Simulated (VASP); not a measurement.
Wanted: the native input for a VASP 6.6.1 run.

| Item | Value |
| --- | --- |
| Task | single point |
| Functional | PBE |
| Potentials or basis | VASP PAW PBE potentials, release 64 (In_d, B) |
| Cutoff | 500 eV |
| k mesh | 6 × 6 × 6 |
| Occupations | gaussian, width 0.1 eV |
| Spin | no spin polarisation |
| Dipole correction | no |
| Further INCAR settings | ALGO = Normal; EDIFF = 1e-06; NBANDS = 15 |

The structure of InB lies in POSCAR:

```
InB
1.0
    1.3921753069      0.8037727882      4.4343361626
   -1.3921753069      0.8037727882      4.4343361626
    0.0000000000     -1.6075455763      4.4343361626
In B
1 1
Direct
    0.0000000000      0.0000000000      0.0000000000
    0.5000000000      0.5000000000      0.5000000000
```

These files were run (other wordings do the same):

INCAR

```
SYSTEM = InB
ALGO = Normal
EDIFF = 1E-6
ENCUT = 500
GGA = PE
GGA_COMPAT = .FALSE.
ISIF = 2
ISMEAR = 0
LASPH = .TRUE.
LCHARG = .FALSE.
LREAL = .FALSE.
LWAVE = .FALSE.
NBANDS = 15
NELM = 120
PREC = Accurate
SIGMA = 0.1
```

KPOINTS

```
k-points
0
G
  6 6 6
  0 0 0
```

Potentials or basis: VASP PAW PBE potentials, release 64 (In_d, B).

Launch:

```sh
$ cat potpaw_PBE.64/In_d/POTCAR potpaw_PBE.64/B/POTCAR > POTCAR
$ mpirun -np 1 vasp_std > vasp.out
```

Results of the run:

* Pressure: 14.5 GPa
* Band gap on the k mesh: zero (bands 8 and 9 overlap by 4.84 eV)

Caveat: the k points lie up to 0.44 Å⁻¹ apart, too coarse for converged energies and pressures of a metal; spin-orbit coupling is left out, which moves the levels of the heavy elements.

It took 14 s on 1 thread of Intel Xeon 8481C (shared host), peak memory 0.2 GiB.
